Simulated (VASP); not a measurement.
# HfS2 in VASP: density of states with PBE+D3(BJ)

Aim: the density of states of HfS2 with PBE+D3(BJ).

Everything below comes from runs of VASP 6.6.1. Logs are shortened: lines on timing, memory, paths and dates and some standing lists are left out, and cuts for length are marked.

### 1 The cell of the first run

The cell holds a slab with vacuum, 3 atoms: a = 3.618 Å, b = 3.618 Å, c = 32.000 Å, α = 90.00°, β = 90.00°, γ = 120.00°.

### 2 Density of states, PBE+D3(BJ)

Contents of POSCAR:

```
HfS2
1.0
    3.6179503921      0.0000000000      0.0000000000
   -1.8089751960      3.1332369492      0.0000000000
    0.0000000000      0.0000000000     32.0000000000
Hf S
1 2
Direct
    0.0000000000      0.0000000000      0.5000000000
    0.3333333333      0.6666666667      0.5454920935
    0.6666666667      0.3333333333      0.4545079065
```

Contents of INCAR.step1:

```
SYSTEM = HfS2
  PREC = Accurate
  ENCUT = 400
  EDIFF = 1E-6
  ISMEAR = 0
  SIGMA = 0.02
  LREAL = .FALSE.
  LASPH = .TRUE.
  NELM = 120
  ALGO = Normal
  ISIF = 2
  LWAVE = .FALSE.
  LCHARG = .TRUE.
  LMAXMIX = 4
  LDIPOL = .TRUE.
  IDIPOL = 3
  DIPOL = 0.5 0.5 0.500
  GGA = PE
  IVDW = 12
  NBANDS = 18
  GGA_COMPAT = .FALSE.
  NEDOS = 2001
  LORBIT = 11
  NELMDL = -8
```

Contents of KPOINTS.step1:

```
Automatic mesh
0
G
  12 12 1
  0 0 0
```

Contents of INCAR.step2:

```
SYSTEM = HfS2
  PREC = Accurate
  ENCUT = 400
  EDIFF = 1E-6
  ISMEAR = -5
  SIGMA = 0.02
  LREAL = .FALSE.
  LASPH = .TRUE.
  NELM = 120
  ALGO = Normal
  ISIF = 2
  LWAVE = .FALSE.
  LCHARG = .FALSE.
  LMAXMIX = 4
  LDIPOL = .TRUE.
  IDIPOL = 3
  DIPOL = 0.5 0.5 0.500
  GGA = PE
  IVDW = 12
  LORBIT = 11
  NEDOS = 1001
  ICHARG = 11
  GGA_COMPAT = .FALSE.
  NELMDL = -8
```

Contents of KPOINTS.step2:

```
Automatic mesh
0
G
  18 18 1
  0 0 0
```

Potentials or basis: VASP PAW PBE potentials, release 64 (Hf_pv, S).

Launch:

```console
$ cat potpaw_PBE.64/Hf_pv/POTCAR potpaw_PBE.64/S/POTCAR > POTCAR
$ cp INCAR.step1 INCAR
$ cp KPOINTS.step1 KPOINTS
$ mpirun -np 1 vasp_std > vasp.out
$ cp INCAR.step2 INCAR
$ cp KPOINTS.step2 KPOINTS
$ mpirun -np 1 vasp_std > vasp.out
```

OUTCAR:

```text
SYSTEM = HfS2
   PREC = Accurate
   ENCUT = 400
   EDIFF = 1E-6
   ISMEAR = -5
   LREAL = .FALSE.
   LASPH = .TRUE.
   NELM = 120
   ISIF = 2
   GGA = PE
   IVDW = 12
   LORBIT = 11
   ICHARG = 11
   NELMDL = -8
 IVDW          = 12

 ion  position               nearest neighbor table
   1  0.000  0.000  0.500-   2 2.55   3 2.55   2 2.55   3 2.55   3 2.55   2 2.55
   2  0.333  0.667  0.545-   1 2.55   1 2.55   1 2.55
   3  0.667  0.333  0.455-   1 2.55   1 2.55   1 2.55

  LATTYP: Found a hexagonal cell.
 ALAT       =     3.6179503921
 C/A-ratio  =     8.8447868356

  Lattice vectors:

 A1 = (   3.6179503921,   0.0000000000,   0.0000000000)
 A2 = (  -1.8089751960,   3.1332369492,   0.0000000000)
 A3 = (   0.0000000000,   0.0000000000,  32.0000000000)

Analysis of symmetry for initial positions (statically):
=====================================================================
 Subroutine PRICEL returns:
 Original cell was already a primitive cell.

 Routine SETGRP: Setting up the symmetry group for a
 hexagonal supercell.

 Subroutine GETGRP returns: Found 12 space group operations
 (whereof 12 operations were pure point group operations)
 out of a pool of 24 trial point group operations.

The static configuration has the point symmetry D_3d.

Analysis of symmetry for dynamics (positions and initial velocities):
=====================================================================
 Subroutine PRICEL returns:
 Original cell was already a primitive cell.

 Routine SETGRP: Setting up the symmetry group for a
 hexagonal supercell.

 Subroutine GETGRP returns: Found 12 space group operations
 (whereof 12 operations were pure point group operations)
 out of a pool of 24 trial point group operations.

The dynamic configuration has the point symmetry D_3d.

 Subroutine INISYM returns: Found 12 space group operations
 (whereof 12 operations are pure point group operations),
 and found     1 'primitive' translations

----------------------------------------------------------------------------------------

                                     Primitive cell

  volume of cell :     362.7487

  direct lattice vectors                    reciprocal lattice vectors
     3.617950392  0.000000000  0.000000000     0.276399589  0.159579377  0.000000000
    -1.808975196  3.133236949  0.000000000     0.000000000  0.319158754  0.000000000
     0.000000000  0.000000000 32.000000000     0.000000000  0.000000000  0.031250000

  length of vectors
     3.617950392  3.617950392 32.000000000     0.319158754  0.319158754  0.031250000

  position of ions in fractional coordinates (direct lattice)
     0.000000000  0.000000000  0.500000000
     0.333333333  0.666666667  0.545492094
     0.666666667  0.333333333  0.454507906

  ion indices of the primitive-cell ions
   primitive index   ion index
                 1           1
                 2           2
                 3           3

----------------------------------------------------------------------------------------

 KPOINTS: Automatic mesh

Automatic generation of k-mesh.
 Grid dimensions read from file:
 generate k-points for:   18   18    1

 Generating k-lattice:

  Cartesian coordinates                     Fractional coordinates (reciprocal lattice)
     0.015355533  0.008865521  0.000000000     0.055555556 -0.000000000  0.000000000
     0.000000000  0.017731042  0.000000000     0.000000000  0.055555556  0.000000000
     0.000000000  0.000000000  0.031250000     0.000000000  0.000000000  1.000000000

  Length of vectors
     0.017731042  0.017731042  0.031250000

  Shift w.r.t. Gamma in fractional coordinates (k-lattice)
     0.000000000  0.000000000  0.000000000

 TETIRR: Found    169 inequivalent tetrahedra from     1944

 Subroutine IBZKPT returns following result:
 ===========================================

 Found     37 irreducible k-points:

 Following reciprocal coordinates:
            Coordinates               Weight
  0.000000  0.000000  0.000000      1.000000
  0.055556 -0.000000  0.000000      6.000000
  0.111111 -0.000000  0.000000      6.000000
  0.166667 -0.000000  0.000000      6.000000
  0.222222  0.000000  0.000000      6.000000
  0.277778  0.000000  0.000000      6.000000
[... 16 lines left out ...]
  0.333333  0.111111  0.000000     12.000000
  0.388889  0.111111  0.000000     12.000000
 [... further k-points ...]
   k-points           NKPTS =     37   k-points in BZ     NKDIM =     37   number of bands    NBANDS=     15
   number of dos      NEDOS =   1001   number of ions     NIONS =      3
   total plane-waves  NPLWV = 120960
   dimension x,y,z NGX =    24 NGY =   24 NGZ =  210
   dimension x,y,z NGXF=    48 NGYF=   48 NGZF=  420
   ions per type =               1   2
   NGX,Y,Z   is equivalent  to a cutoff of  11.03, 11.03, 10.91 a.u.
   NGXF,Y,Z  is equivalent  to a cutoff of  22.06, 22.06, 21.82 a.u.
 SYSTEM =  HfS2
   PREC   = accura    normal or accurate (medium, high low for compatibility)
   ISTART =      0    job   : 0-new  1-cont  2-samecut
   ICHARG =     11    charge: 1-file 2-atom 10-const
   ISPIN  =      1    spin polarized calculation?
   LNONCOLLINEAR =      F non collinear calculations
   LSORBIT =      F    spin-orbit coupling
   LASPH  =      T    aspherical Exc in radial PAW
   ENCUT  =  400.0 eV  29.40 Ry    5.42 a.u.   5.90  5.90 52.18*2*pi/ulx,y,z
   NELM   =    120;   NELMIN=  2; NELMDL= -8     # of ELM steps
   EDIFF  = 0.1E-05   stopping-criterion for ELM
   LREAL  =      F    real-space projection
   EDIFFG = 0.1E-04   stopping-criterion for IOM
   NSW    =      0    number of steps for IOM
   IBRION =     -1    ionic relax: 0-MD 1-quasi-New 2-CG
   NFREE  =      0    steps in history (QN), initial steepest desc. (CG)
   ISIF   =      2    stress and relaxation
   ISYM   =      2    0-nonsym 1-usesym 2-fastsym
   POTIM  = 0.5000    time-step for ionic-motion
   TEBEG  =    0.0;   TEEND  =   0.0 temperature during run
   PSTRESS=    0.0 pullay stress
   NELECT =      22.0000    total number of electrons
   NUPDOWN=      -1.0000    fix difference up-down
   EMIN   =  10.00;   EMAX   =-10.00  energy-range for DOS
   EFERMI =   0.00;   METHOD = LEGACY
   ISMEAR =    -5;   SIGMA  =   0.02  broadening in eV -4-tet -1-fermi 0-gaus
   EFERMI_NEDOS =   21; number of points for ismear=-14 and -15
   IALGO  =     38    algorithm
   IMIX   =      4    mixing-type and parameters
     AMIX     =   0.40;   BMIX     =  1.00
     AMIX_MAG =   1.60;   BMIX_MAG =  1.00
  volume/ion in A,a.u.               =     120.92       815.98
  Fermi-wavevector in a.u.,A,eV,Ry     =   0.643202  1.215475  5.628843  0.413708
  Thomas-Fermi vector in A             =   1.710123
   LORBIT       =     11    0 simple, 1 ext, 2 COOP (PROOUT), +10 PAW based schemes
   GGA     = PE    functional components
   LHFCALC =     F    Hartree Fock is set to
   AEXX    =    0.0000 exact exchange contribution
   IVDW    =    12    specifies the selected vdW correction
   LEPSILON=     F    determine dielectric tensor
   LRPA    =     F    only Hartree local field effects (RPA)
 non-spin polarized calculation
 Fermi weights with tetrahedron method with Bloechl corrections
  energy-cutoff  :      400.00
  volume of cell :      362.75
 maximum number of plane-waves:      6638
 NGX is ok and might be reduce to    24

 number of electron      22.0000008 magnetization

 dipolmoment           0.000000      0.000000      0.000000 electrons x Angstroem

 Free energy of the ion-electron system (eV)
  ---------------------------------------------------
  ext. energy  EPLUGINS =         0.00000000
  ---------------------------------------------------
  free energy    TOTEN  =       -22.91898619 eV

  energy without entropy =      -22.91898619  energy(sigma->0) =      -22.91898619

 E-fermi :  -4.5549     XC(G=0):  -2.0954

 val. band max:       -4.5863560000   @ k =   0.0000   0.0000   0.0000
 cond. band min:      -3.3619504464   @ k =   0.5000  -0.0000   0.0000
 fundamental gap:      1.2244055536
 Fermi energy:        -4.5548814481

 k-point     1 :       0.0000    0.0000    0.0000
  band No.  band energies     occupation
      1     -35.2400      2.00000
      2     -35.1280      2.00000
      3     -35.1280      2.00000
      4     -17.4356      2.00000
      5     -16.0494      2.00000
      6      -8.7017      2.00000
      7      -7.1735      2.00000
      8      -7.1735      2.00000
      9      -5.5164      2.00000
     10      -4.5864      2.00000
     11      -4.5864      2.00000
     12      -2.5093      0.00000
     13      -2.5093      0.00000
     14      -1.8172      0.00000
     15       0.7427      0.00000

 k-point     2 :       0.0556   -0.0000    0.0000
  band No.  band energies     occupation
      1     -35.2388      2.00000
      2     -35.1341      2.00000
      3     -35.1294      2.00000
      4     -17.3993      2.00000
      5     -16.0514      2.00000
      6      -8.6611      2.00000
      7      -7.2646      2.00000
      8      -7.1546      2.00000
      9      -5.4285      2.00000
     10      -4.8349      2.00000
     11      -4.6825      2.00000
     12      -2.4840      0.00000
     13      -2.3894      0.00000
     14      -1.7468      0.00000
     15       0.8310      0.00000

 k-point     3 :       0.1111   -0.0000    0.0000
  band No.  band energies     occupation
      1     -35.2355      2.00000
      2     -35.1515      2.00000
      3     -35.1333      2.00000
      4     -17.2934      2.00000
      5     -16.0570      2.00000
      6      -8.5440      2.00000
      7      -7.4700      2.00000
      8      -7.1024      2.00000
      9      -5.4180      2.00000
     10      -5.2437      2.00000
     11      -4.9087      2.00000
     12      -2.5211      0.00000
     13      -2.0962      0.00000
     14      -1.5450      0.00000
     15       0.5106      0.00000
[... 343 lines left out ...]
 k-point    23 :       0.3333    0.1111    0.0000
  band No.  band energies     occupation
      1     -35.2980      2.00000
      2     -35.2042      2.00000
      3     -35.1809      2.00000
      4     -16.2918      2.00000
      5     -15.9715      2.00000
      6      -8.8608      2.00000
      7      -7.8413      2.00000
      8      -6.9855      2.00000
      9      -6.8966      2.00000
     10      -6.1643      2.00000
     11      -5.7170      2.00000
     12      -2.7988      0.00000
     13      -0.9746      0.00000
     14      -0.3188      0.00000
     15       0.9583      0.00000

 k-point    24 :       0.3889    0.1111    0.0000
  band No.  band energies     occupation
      1     -35.3124      2.00000
      2     -35.2009      2.00000
      3     -35.1860      2.00000
      4     -16.2534      2.00000
      5     -15.8735      2.00000
      6      -9.1108      2.00000
      7      -7.7774      2.00000
      8      -6.9721      2.00000
      9      -6.8274      2.00000
     10      -6.1928      2.00000
     11      -5.8710      2.00000
     12      -2.8641      0.00000
     13      -0.7094      0.00000
     14      -0.3757      0.00000
     15       1.1571      0.00000

 [... further k-points ...]

------------------------ aborting loop because EDIFF is reached ----------------------------------------

 vacuum level on the upper side and lower side of the slab       (xc-potential included)        -0.009        -0.009

 Edisp (eV)   -0.68531

 E8    (eV) :    -0.3147

  FORCE on cell =-STRESS in cart. coord.  units (eV):
  Direction    XX          YY          ZZ          XY          YZ          ZX
  --------------------------------------------------------------------------------------
  -------------------------------------------------------------------------------------
  Total      -0.26466    -0.26466    -0.21539    -0.00000     0.00000     0.00000
  in kB      -1.16893    -1.16893    -0.95133    -0.00000     0.00000     0.00000
  external pressure =       -1.10 kB  Pullay stress =        0.00 kB

 VOLUME and BASIS-vectors are now :
 -----------------------------------------------------------------------------
  energy-cutoff  :      400.00
  volume of cell :      362.75
      direct lattice vectors                 reciprocal lattice vectors
     3.617950392  0.000000000  0.000000000     0.276399589  0.159579377  0.000000000
    -1.808975196  3.133236949  0.000000000     0.000000000  0.319158754  0.000000000
     0.000000000  0.000000000 32.000000000     0.000000000  0.000000000  0.031250000

 POSITION                                       TOTAL-FORCE (eV/Angst)
 -----------------------------------------------------------------------------------
      0.00000      0.00000     16.00000        -0.000000      0.000000      0.000000
     -0.00000      2.08882     17.45575         0.000000      0.000000     -0.065852
      1.80898      1.04441     14.54425        -0.000000     -0.000000      0.065852
 -----------------------------------------------------------------------------------
    total drift:                               -0.000000     -0.000000      0.000000

  FREE ENERGIE OF THE ION-ELECTRON SYSTEM (eV)
  ---------------------------------------------------
  free  energy   TOTEN  =       -23.6042978602 eV

  energy  without entropy=      -23.6042978602  energy(sigma->0) =      -23.60429786

 vacuum level on the upper side and lower side of the slab         1.750         1.750

 total charge

# of ion       s       p       d       tot
------------------------------------------
    1        0.311   6.526   1.431   8.268
    2        1.342   2.428   0.000   3.770
    3        1.342   2.428   0.000   3.770
--------------------------------------------------
tot          2.994  11.381   1.431  15.807
```

It took 5.2 min on 1 thread of AMD EPYC 7R13, shared host; peak memory 0.36 GiB.

Results:

```yaml
Valence_electrons_inside_the_program's_atomic_spheres: Hf 8.27; S 3.77
Dispersion_energy_per_atom: -0.228 eV
```

Caveat: spin-orbit coupling is left out, which moves the levels of the heavy elements.
